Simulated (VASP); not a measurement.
# CdSe (I-4m2) in VASP: notebook

Runs on CdSe. Level: PBE. Tasks: G0W0 quasiparticle levels.

All numbers are computed with VASP 6.6.1; they aren't measurements. Logs are shortened: lines on timing, memory, paths and dates and some standing lists are left out, and cuts for length are marked.

## Step 1: The cell of the first run

Symmetry: I-4m2, No. 119, tetragonal system. The conventional cell has a = 4.252 Å, b = 4.252 Å, c = 6.305 Å, α = 90.00°, β = 90.00°, γ = 90.00°. Within 3.5 Å of Cd (site symmetry -4m2) lie 4 Se at 2.65 Å. Se (site symmetry -4m2) has 4 Cd at 2.65 Å within 3.5 Å.

## Step 2: G0W0 quasiparticle levels, PBE

Input file POSCAR:

```
CdSe
1.0
    0.0000000000      3.0064253461      3.1523608720
    3.0064253461      0.0000000000      3.1523608720
    3.0064253461      3.0064253461      0.0000000000
Cd Se
1 1
Direct
    0.0000000000      0.0000000000      0.0000000000
    0.2500000000      0.2500000000      0.2500000000
```

Input file INCAR.step1:

```
SYSTEM = CdSe
ALGO = Normal
EDIFF = 1E-8
ENCUT = 500
GGA = PE
ISMEAR = 0
LASPH = .True.
LCHARG = .False.
LREAL = .False.
LWAVE = .True.
NELM = 80
PREC = Accurate
SIGMA = 0.01
```

Input file INCAR.step2:

```
SYSTEM = CdSe
ALGO = Exact
EDIFF = 1E-8
ENCUT = 500
GGA = PE
ISMEAR = 0
ISTART = 1
LASPH = .True.
LCHARG = .False.
LOPTICS = .True.
LREAL = .False.
LWAVE = .True.
NBANDS = 246
NELM = 1
PREC = Accurate
SIGMA = 0.01
```

Input file INCAR.step3:

```
SYSTEM = CdSe
ALGO = EVGW0
EDIFF = 1E-8
ENCUT = 500
ENCUTGW = 150.0
GGA = PE
ISMEAR = 0
ISTART = 1
LASPH = .True.
LCHARG = .False.
LREAL = .False.
LWAVE = .False.
NBANDS = 246
NBANDSGW = 17
NELMGW = 1
NOMEGA = 96
OMEGAMAX = 20
PREC = Accurate
PRECFOCK = Fast
SIGMA = 0.01
```

Input file KPOINTS:

```
k-points
0
Gamma
  4 4 4
  0 0 0
```

Potentials or basis: VASP PAW PBE potentials, release 64 (Cd_GW, Se_GW).

The run is started by

```bash
$ cat potpaw_PBE.64/Cd_GW/POTCAR potpaw_PBE.64/Se_GW/POTCAR > POTCAR
$ cp INCAR.step1 INCAR
$ mpirun -np 1 vasp_std > vasp.out
$ cp INCAR.step2 INCAR
$ mpirun -np 1 vasp_std > vasp.out
$ cp INCAR.step3 INCAR
$ mpirun -np 1 vasp_std > vasp.out
```

OUTCAR:

```text
SYSTEM = CdSe
   EDIFF = 1E-8
   ENCUT = 500
   ENCUTGW = 150.0
   GGA = PE
   ISMEAR = 0
   ISTART = 1
   LASPH = .True.
   LREAL = .False.
   NELMGW = 1
   PREC = Accurate
   PRECFOCK = Fast

 ion  position               nearest neighbor table
   1  0.000  0.000  0.000-   2 2.65   2 2.65   2 2.65   2 2.65
   2  0.250  0.250  0.250-   1 2.65   1 2.65   1 2.65   1 2.65

  LATTYP: Found a body centered tetragonal cell.
 ALAT       =     4.2517274987
 C/A-ratio  =     1.4828612007

  Lattice vectors:

 A1 = (  -3.0064253461,   0.0000000000,   3.1523608720)
 A2 = (   3.0064253461,   0.0000000000,   3.1523608720)
 A3 = (   0.0000000000,   3.0064253461,  -3.1523608720)

Analysis of symmetry for initial positions (statically):
=====================================================================
 Subroutine PRICEL returns:
 Original cell was already a primitive cell.

 Routine SETGRP: Setting up the symmetry group for a
 body centered tetragonal supercell.

 Subroutine GETGRP returns: Found  8 space group operations
 (whereof  8 operations were pure point group operations)
 out of a pool of 16 trial point group operations.

The static configuration has the point symmetry D_2d.

Analysis of symmetry for dynamics (positions and initial velocities):
=====================================================================
 Subroutine PRICEL returns:
 Original cell was already a primitive cell.

 Routine SETGRP: Setting up the symmetry group for a
 body centered tetragonal supercell.

 Subroutine GETGRP returns: Found  8 space group operations
 (whereof  8 operations were pure point group operations)
 out of a pool of 16 trial point group operations.

The dynamic configuration has the point symmetry D_2d.

 Subroutine INISYM returns: Found  8 space group operations
 (whereof  8 operations are pure point group operations),
 and found     1 'primitive' translations

----------------------------------------------------------------------------------------

                                     Primitive cell

  volume of cell :      56.9858

  direct lattice vectors                    reciprocal lattice vectors
     0.000000000  3.006425346  3.152360872    -0.166310466  0.166310466  0.158611282
     3.006425346  0.000000000  3.152360872     0.166310466 -0.166310466  0.158611282
     3.006425346  3.006425346  0.000000000     0.166310466  0.166310466 -0.158611282

  length of vectors
     4.356141920  4.356141920  4.251727499     0.283682712  0.283682712  0.283682712

  position of ions in fractional coordinates (direct lattice)
     0.000000000  0.000000000  0.000000000
     0.250000000  0.250000000  0.250000000

  ion indices of the primitive-cell ions
   primitive index   ion index
                 1           1
                 2           2

----------------------------------------------------------------------------------------

 KPOINTS: k-points

Automatic generation of k-mesh.
 Grid dimensions read from file:
 generate k-points for:    4    4    4

 Generating k-lattice:

  Cartesian coordinates                     Fractional coordinates (reciprocal lattice)
    -0.041577616  0.041577616  0.039652821     0.250000000  0.000000000  0.000000000
     0.041577616 -0.041577616  0.039652821     0.000000000  0.250000000  0.000000000
     0.041577616  0.041577616 -0.039652821     0.000000000  0.000000000  0.250000000

  Length of vectors
     0.070920678  0.070920678  0.070920678

  Shift w.r.t. Gamma in fractional coordinates (k-lattice)
     0.000000000  0.000000000  0.000000000

 Subroutine IBZKPT returns following result:
 ===========================================

 Found     13 irreducible k-points:

 Following reciprocal coordinates:
            Coordinates               Weight
  0.000000  0.000000  0.000000      1.000000
  0.250000  0.000000  0.000000      8.000000
  0.500000  0.000000  0.000000      4.000000
  0.250000  0.250000  0.000000      2.000000
  0.500000  0.250000  0.000000      8.000000
 -0.250000  0.250000  0.000000      4.000000
  0.500000  0.500000  0.000000      1.000000
  0.250000  0.000000  0.250000      4.000000
  0.500000  0.000000  0.250000     16.000000
 -0.250000 -0.000000  0.250000      8.000000
 -0.250000  0.500000  0.250000      4.000000
  0.500000  0.000000  0.500000      2.000000
 -0.250000  0.250000  0.500000      2.000000
   k-points           NKPTS =     13   k-points in BZ     NKDIM =     64   number of bands    NBANDS=    246
   number of dos      NEDOS =    301   number of ions     NIONS =      2
   total plane-waves  NPLWV =  32768
   dimension x,y,z NGX =    32 NGY =   32 NGZ =   32
   dimension x,y,z NGXF=    64 NGYF=   64 NGZF=   64
   ions per type =               1   1
   NGX,Y,Z   is equivalent  to a cutoff of  12.21, 12.21, 12.51 a.u.
   NGXF,Y,Z  is equivalent  to a cutoff of  24.42, 24.42, 25.02 a.u.
 SYSTEM =  CdSe
   PREC   = accura    normal or accurate (medium, high low for compatibility)
   ISTART =      1    job   : 0-new  1-cont  2-samecut
   ICHARG =      0    charge: 1-file 2-atom 10-const
   ISPIN  =      1    spin polarized calculation?
   LNONCOLLINEAR =      F non collinear calculations
   LSORBIT =      F    spin-orbit coupling
   LASPH  =      T    aspherical Exc in radial PAW
   ENCUT  =  500.0 eV  36.75 Ry    6.06 a.u.   7.94  7.94  7.75*2*pi/ulx,y,z
   NELM   =     60;   NELMIN=  2; NELMDL=  0     # of ELM steps
   EDIFF  = 0.1E-07   stopping-criterion for ELM
   LREAL  =      F    real-space projection
   EDIFFG = 0.1E-06   stopping-criterion for IOM
   NSW    =      0    number of steps for IOM
   IBRION =     -1    ionic relax: 0-MD 1-quasi-New 2-CG
   NFREE  =      0    steps in history (QN), initial steepest desc. (CG)
   ISIF   =      0    stress and relaxation
   ISYM   =      3    0-nonsym 1-usesym 2-fastsym
   POTIM  = 0.5000    time-step for ionic-motion
   TEBEG  =    0.0;   TEEND  =   0.0 temperature during run
   PSTRESS=    0.0 pullay stress
   NELECT =      18.0000    total number of electrons
   NUPDOWN=      -1.0000    fix difference up-down
   EMIN   =  10.00;   EMAX   =-10.00  energy-range for DOS
   EFERMI =   0.00;   METHOD = LEGACY
   ISMEAR =     0;   SIGMA  =   0.01  broadening in eV -4-tet -1-fermi 0-gaus
   EFERMI_NEDOS =   21; number of points for ismear=-14 and -15
   IALGO  =     38    algorithm
   IMIX   =      4    mixing-type and parameters
     AMIX     =   0.40;   BMIX     =  1.00
     AMIX_MAG =   1.60;   BMIX_MAG =  1.00
  volume/ion in A,a.u.               =      28.49       192.28
  Fermi-wavevector in a.u.,A,eV,Ry     =   1.114919  2.106892 16.912653  1.243045
  Thomas-Fermi vector in A             =   2.251519
   LORBIT       =      0    0 simple, 1 ext, 2 COOP (PROOUT), +10 PAW based schemes
   GGA     = PE    functional components
   LHFCALC =     T    Hartree Fock is set to
   PRECFOCK=fast      Normal, Fast or Accurate (Low or Medium for compatibility)
   ENCUT4O =  -1.0   cutoff for four orbital integrals eV
   NKREDX  =     1    reduce k-point grid by
   NKREDY  =     1    reduce k-point grid by
   NKREDZ  =     1    reduce k-point grid by
   AEXX    =    1.0000 exact exchange contribution
   HFSCREEN=    0.0000 screening length (either q_TF or 0.3 A-1)
   HFSCREENC=   0.0000 screening length for correlation (either q_TF or 0.3 A-1)
   ENCUTFOCK=  -1.0 apply spherical cutoff to Coloumb kernel
   IVDW    =     0    specifies the selected vdW correction
   LEPSILON=     F    determine dielectric tensor
   LRPA    =     F    only Hartree local field effects (RPA)
   LRPAFORCE           =     F    calculate RPA forces
   ENCUTGW             = 150.0    cutoff for response function in eV
   ENCUTGWSOFT         = 120.0    soft cutoff for Coulomb kernel in GW response function in eV
   ENCUTLF             =  -1.0    cutoff for local field effects
   NELMGW              =     1    number of iterations in solving QP/BSE equation
   NELMHF              =     1    number of iterations in the inner HF iteration
   NKREDLFX            =     1    NKREDLFY  =   1   NKREDLFZ  =   1
 non-spin polarized calculation
 Gauss-broadening in eV      SIGMA  =   0.01
  energy-cutoff  :      500.00
  volume of cell :       56.99
 maximum number of plane-waves:      1456
  NGX = 18; NGY = 18; NGZ = 18
   NGX = 15   NGY = 15   NGZ = 15
 maximum number of plane-waves:       259
 NGX is ok and might be reduce to    18

 QP shifts <psi_nk| G(iteration)W_0 |psi_nk>: iteration 1
 for sc-GW calculations column KS-energies equals QP-energies in previous step
 and V_xc(KS)=  KS-energies - (<T + V_ion + V_H > + <T+V_H+V_ion>^1  + <V_x>^1)

 k-point   1 :       0.0000    0.0000    0.0000
  band No.  KS-energies  QP-energies   sigma(KS)   V_xc(KS)     V^pw_x(r,r')   Z            occupation Imag(sigma)

      1     -10.4869     -10.8459     -12.9882     -12.3877     -19.6980       0.5978       2.0000       0.9873
      2      -5.9102      -7.6052     -17.6993     -15.1718     -22.9082       0.6706       2.0000       0.2094
      3      -5.8873      -7.5820     -17.7239     -15.1993     -22.9488       0.6713       2.0000       0.2124
      4      -5.8873      -7.5820     -17.7239     -15.1993     -22.9488       0.6713       2.0000       0.2124
      5      -5.5450      -7.3279     -18.1125     -15.4814     -23.2197       0.6776       2.0000       0.1582
      6      -5.5343      -7.3276     -18.1517     -15.5101     -23.2545       0.6789       2.0000       0.1583
[... 9 lines left out ...]
     16      13.4453      13.5022      -9.4616      -9.5405      -4.2907       0.7196       0.0000      -0.2840
     17      13.4909      13.2225      -7.2067      -6.8372      -2.0122       0.7264       0.0000      -0.3496

 k-point   2 :       0.2500    0.0000    0.0000
  band No.  KS-energies  QP-energies   sigma(KS)   V_xc(KS)     V^pw_x(r,r')   Z            occupation Imag(sigma)

      1     -10.3058     -10.7140     -13.2593     -12.6063     -19.8562       0.6252       2.0000       0.9819
      2      -5.8522      -7.5549     -17.7659     -15.2306     -22.9730       0.6716       2.0000       0.2076
      3      -5.8341      -7.5396     -17.7937     -15.2583     -23.0120       0.6727       2.0000       0.2089
      4      -5.6909      -7.3653     -17.5934     -15.1065     -22.7535       0.6733       2.0000       0.2189
      5      -5.5366      -7.3237     -18.1291     -15.4953     -23.2395       0.6786       2.0000       0.1600
      6      -5.5366      -7.3237     -18.1291     -15.4953     -23.2395       0.6786       2.0000       0.1600
[... 9 lines left out ...]
     16      12.2966      12.1050      -7.7058      -7.4408      -2.6382       0.7232       0.0000      -0.2622
     17      15.2913      15.1869      -8.3004      -8.1566      -2.5670       0.7261       0.0000      -0.5134

 k-point   3 :       0.5000    0.0000    0.0000
  band No.  KS-energies  QP-energies   sigma(KS)   V_xc(KS)     V^pw_x(r,r')   Z            occupation Imag(sigma)
[... 190 lines left out ...]
      1      -9.9983     -10.4767     -13.7732     -13.0341     -20.2045       0.6472       2.0000       0.9528
      2      -5.7191      -7.4535     -17.6579     -15.0933     -22.7577       0.6763       2.0000       0.1882
      3      -5.6687      -7.4030     -18.0486     -15.4769     -23.2532       0.6743       2.0000       0.1975
      4      -5.6264      -7.3762     -18.1137     -15.5226     -23.3007       0.6753       2.0000       0.1927
      5      -5.4826      -7.2753     -18.2034     -15.5663     -23.3236       0.6798       2.0000       0.1580
      6      -5.1654      -6.8247     -17.8188     -15.3846     -22.8983       0.6816       2.0000       0.2063
[... 9 lines left out ...]
     16      14.9020      14.8851      -9.1998      -9.1767      -3.7847       0.7285       0.0000      -0.4202
     17      15.5440      15.6919      -8.8697      -9.0684      -3.2325       0.7445       0.0000      -0.5710

 k-point  13 :      -0.2500    0.2500    0.5000
  band No.  KS-energies  QP-energies   sigma(KS)   V_xc(KS)     V^pw_x(r,r')   Z            occupation Imag(sigma)

      1      -9.9991     -10.4836     -13.7701     -13.0341     -20.2078       0.6583       2.0000       0.9609
      2      -5.7314      -7.4674     -17.9593     -15.3871     -23.1628       0.6749       2.0000       0.1988
      3      -5.7057      -7.4362     -17.8307     -15.2656     -22.9807       0.6746       2.0000       0.1934
      4      -5.5707      -7.3526     -18.1452     -15.5167     -23.2836       0.6779       2.0000       0.1733
      5      -5.5383      -7.3089     -18.0625     -15.4490     -23.1786       0.6775       2.0000       0.1663
      6      -5.0556      -6.7230     -18.0371     -15.5944     -23.1230       0.6826       2.0000       0.2013
[... 9 lines left out ...]
     16      15.3595      15.5168      -9.4280      -9.6452      -3.7209       0.7244       0.0000      -0.4797
     17      15.4562      15.5952     -10.2731     -10.4657      -4.4738       0.7216       0.0000      -0.5503
```

It took 9.3 min on 1 thread of AMD EPYC 9R45 (Zen 5), shared host; peak memory 0.8 GiB.

Results:

```yaml
Quasiparticle_gap: 1.16 eV
Least_direct_quasiparticle_gap: 1.16 eV
Band_gap_of_the_starting_levels_on_the_mesh: 0.50 eV
Least_direct_gap_of_the_starting_levels_on_the_mesh: 0.50 eV
```

Caveat: the k points lie up to 0.45 Å⁻¹ apart; bands, screening cutoff and mesh are small and nothing is extrapolated, so the quasiparticle values aren't converged; the structure was generated, so it needn't be the stable form of CdSe.

## Step 3: G0W0 quasiparticle levels, PBE

This run uses another cell than the first one, of 29.00 Å³/atom.

Input file POSCAR:

```
CdSe
1.0
    0.0000000000      3.0984587751      3.0203020812
    3.0984587751      0.0000000000      3.0203020812
    3.0984587751      3.0984587751      0.0000000000
Cd Se
1 1
Direct
    0.0000000000      0.0000000000      0.0000000000
    0.2500000000      0.2500000000      0.2500000000
```

Input file INCAR.step1:

```
PREC = Accurate
ENCUT = 500
EDIFF = 1E-8
ISMEAR = 0
SIGMA = 0.01
LREAL = F
LASPH = T
NELM = 100
ALGO = Normal
LWAVE = T
LCHARG = F
GGA = PE
```

Input file INCAR.step2:

```
PREC = Accurate
ENCUT = 500
EDIFF = 1E-8
ISMEAR = 0
SIGMA = 0.01
LREAL = F
LASPH = T
NELM = 1
ALGO = Exact
LWAVE = T
LCHARG = F
GGA = PE
NBANDS = 250
LOPTICS = T
ISTART = 1
```

Input file INCAR.step3:

```
PREC = Accurate
ENCUT = 500
EDIFF = 1E-8
ISMEAR = 0
SIGMA = 0.01
LREAL = F
LASPH = T
ALGO = EVGW0
LWAVE = F
LCHARG = F
GGA = PE
NELMGW = 1
NBANDS = 250
ENCUTGW = 150.0
NOMEGA = 96
PRECFOCK = Fast
ISTART = 1
NBANDSGW = 17
OMEGAMAX = 20
```

Input file KPOINTS:

```
regular mesh
0
Gamma
  4 4 4
```

Potentials or basis: VASP PAW PBE potentials, release 64 (Cd_GW, Se_GW).

The run is started by

```bash
$ cat potpaw_PBE.64/Cd_GW/POTCAR potpaw_PBE.64/Se_GW/POTCAR > POTCAR
$ cp INCAR.step1 INCAR
$ mpirun -np 1 vasp_std > vasp.out
$ cp INCAR.step2 INCAR
$ mpirun -np 1 vasp_std > vasp.out
$ cp INCAR.step3 INCAR
$ mpirun -np 1 vasp_std > vasp.out
```

OUTCAR:

```text
PREC = Accurate
   ENCUT = 500
   EDIFF = 1E-8
   ISMEAR = 0
   LREAL = F
   LASPH = T
   GGA = PE
   NELMGW = 1
   ENCUTGW = 150.0
   PRECFOCK = Fast
   ISTART = 1

 ion  position               nearest neighbor table
   1  0.000  0.000  0.000-   2 2.66   2 2.66   2 2.66   2 2.66
   2  0.250  0.250  0.250-   1 2.66   1 2.66   1 2.66   1 2.66

  LATTYP: Found a body centered tetragonal cell.
 ALAT       =     4.3818824222
 C/A-ratio  =     1.3785409056

  Lattice vectors:

[... 159 lines left out ...]
   ENCUTGWSOFT         = 120.0    soft cutoff for Coulomb kernel in GW response function in eV
   ENCUTLF             =  -1.0    cutoff for local field effects
   NELMGW              =     1    number of iterations in solving QP/BSE equation
   NELMHF              =     1    number of iterations in the inner HF iteration
   NKREDLFX            =     1    NKREDLFY  =   1   NKREDLFZ  =   1
 non-spin polarized calculation
 Gauss-broadening in eV      SIGMA  =   0.01
  energy-cutoff  :      500.00
  volume of cell :       57.99
 maximum number of plane-waves:      1485
  NGX = 18; NGY = 18; NGZ = 18
   NGX = 15   NGY = 15   NGZ = 15
 maximum number of plane-waves:       259
 NGX is ok and might be reduce to    18

 QP shifts <psi_nk| G(iteration)W_0 |psi_nk>: iteration 1
 for sc-GW calculations column KS-energies equals QP-energies in previous step
 and V_xc(KS)=  KS-energies - (<T + V_ion + V_H > + <T+V_H+V_ion>^1  + <V_x>^1)

 k-point   1 :       0.0000    0.0000    0.0000
  band No.  KS-energies  QP-energies   sigma(KS)   V_xc(KS)     V^pw_x(r,r')   Z            occupation Imag(sigma)

      1     -10.5505     -10.8979     -12.9647     -12.3861     -19.6744       0.6004       2.0000       0.9880
      2      -6.0003      -7.6955     -17.7236     -15.1928     -22.9392       0.6698       2.0000       0.2143
      3      -6.0003      -7.6955     -17.7236     -15.1928     -22.9392       0.6698       2.0000       0.2143
      4      -5.9895      -7.6834     -17.7352     -15.2062     -22.9594       0.6698       2.0000       0.2157
      5      -5.6603      -7.4414     -18.1259     -15.4890     -23.2319       0.6754       2.0000       0.1610
      6      -5.6549      -7.4420     -18.1445     -15.5027     -23.2482       0.6765       2.0000       0.1604
[... 248 lines left out ...]
      3      -5.8142      -7.5592     -18.0091     -15.4183     -23.2008       0.6735       2.0000       0.1977
      4      -5.6878      -7.4621     -18.1077     -15.4804     -23.2417       0.6753       2.0000       0.1736
      5      -5.6515      -7.4296     -18.1109     -15.4792     -23.2233       0.6756       2.0000       0.1644
      6      -5.2175      -6.8921     -18.0579     -15.5962     -23.1431       0.6803       2.0000       0.2020
[... 9 lines left out ...]
     16      14.4532      14.5909      -9.2596      -9.4508      -3.7182       0.7201       0.0000      -0.4299
     17      14.6058      14.7232     -10.1212     -10.2847      -4.4603       0.7182       0.0000      -0.4995
```

OUTCAR.step1:

```text
PREC = Accurate
   ENCUT = 500
   EDIFF = 1E-8
   ISMEAR = 0
   LREAL = F
   LASPH = T
[... 414 lines left out ...]
 -----------------------------------------------------------------------------------
      0.00000      0.00000      0.00000        -0.000000     -0.000000     -0.000000
      1.54923      1.54923      1.51015         0.000000      0.000000      0.000000
 -----------------------------------------------------------------------------------
    total drift:                                0.000000      0.000000      0.000000

  FREE ENERGIE OF THE ION-ELECTRON SYSTEM (eV)
  ---------------------------------------------------
  free  energy   TOTEN  =        -5.4761680713 eV

  energy  without entropy=       -5.4761680713  energy(sigma->0) =       -5.47616807
```

Wall time 28 min (1 thread of Intel Xeon 8259CL, shared host); peak memory 0.81 GiB.

Results:

| Property | Result |
| --- | --- |
| Quasiparticle gap | 1.12 eV |
| Least direct quasiparticle gap | 1.12 eV |
| Band gap of the starting levels on the mesh | 0.47 eV |
| Least direct gap of the starting levels on the mesh | 0.47 eV |

Caveat: the k points lie up to 0.44 Å⁻¹ apart; bands, screening cutoff and mesh are small and nothing is extrapolated, so the quasiparticle values aren't converged; the structure was generated, so it needn't be the stable form of CdSe.
